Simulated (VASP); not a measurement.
## IrCl4: single point with PBEsol

The system is IrCl4.

```
Cl Ir
1.0
    -4.08813    4.08813    3.65087
     4.08813   -4.08813    3.65087
     4.08813    4.08813   -3.65087
Cl Ir
8 2
Direct
  0.35200 0.79500 0.55700
  0.79500 0.73800 0.44300
  0.73800 0.79500 0.94300
  0.79500 0.35200 0.05700
  0.64800 0.20500 0.44300
  0.20500 0.64800 0.94300
  0.26200 0.20500 0.05700
  0.20500 0.26200 0.55700
  0.12500 0.87500 0.25000
  0.87500 0.12500 0.75000
```

```
Program                : VASP 6.6.1
Task                   : single point
Functional             : PBEsol
Potentials or basis    : VASP PAW PBE potentials, release 64 (Cl, Ir)
Cutoff                 : 520 eV
k mesh                 : 6 × 6 × 6
Occupations            : fermi-dirac, width 0.1 eV
Spin                   : no spin polarisation
Dipole correction      : no
Further INCAR settings : ALGO = Normal; EDIFF = 1e-07; NBANDS = 48
```

| Quantity | Value |
| --- | --- |
| Pressure | -12.0 GPa |
| Largest force | 1.777 eV/Å |
| Band gap on the k mesh | zero (bands 37 and 38 overlap by 0.33 eV) |

Forces on the atoms (eV/Å):
```
Cl   0.000 -1.453  1.024
Cl   1.453  0.000  1.024
Cl   0.000  1.453  1.024
Cl  -1.453  0.000  1.024
Cl   0.000  1.453 -1.024
Cl   1.453  0.000 -1.024
Cl   0.000 -1.453 -1.024
Cl  -1.453  0.000 -1.024
Ir   0.000  0.000  0.000
Ir   0.000  0.000  0.000
```

Stress tensor (GPa, compression positive):
```
-14.60   0.00   0.00
  0.00 -14.60   0.00
  0.00   0.00  -6.87
```

Levels at points of the mesh, in eV from the Fermi level:
```tsv
k point	band 35	band 36	band 37	band 38	band 39	band 40
(0.00, 0.00, 0.00)	-0.52	-0.40	-0.27	-0.08	0.57	0.57
(0.50, 0.00, 0.00)	-0.24	-0.20	-0.15	0.20	0.24	0.62
(0.50, 0.50, 0.00)	-0.39	-0.39	-0.32	-0.32	0.42	0.42
(0.50, 0.50, 0.50)	-0.16	-0.16	-0.15	-0.15	0.61	0.61
```

It took 18 min on 1 thread of Intel Xeon 8481C, on a shared host, peak memory 0.55 GiB.

Caveat: the stress differs along the axes, from -15 to -7 GPa; the PAW data sets were made with another functional, which shifts forces and pressure a little; spin-orbit coupling is left out, which moves the levels of the heavy elements.
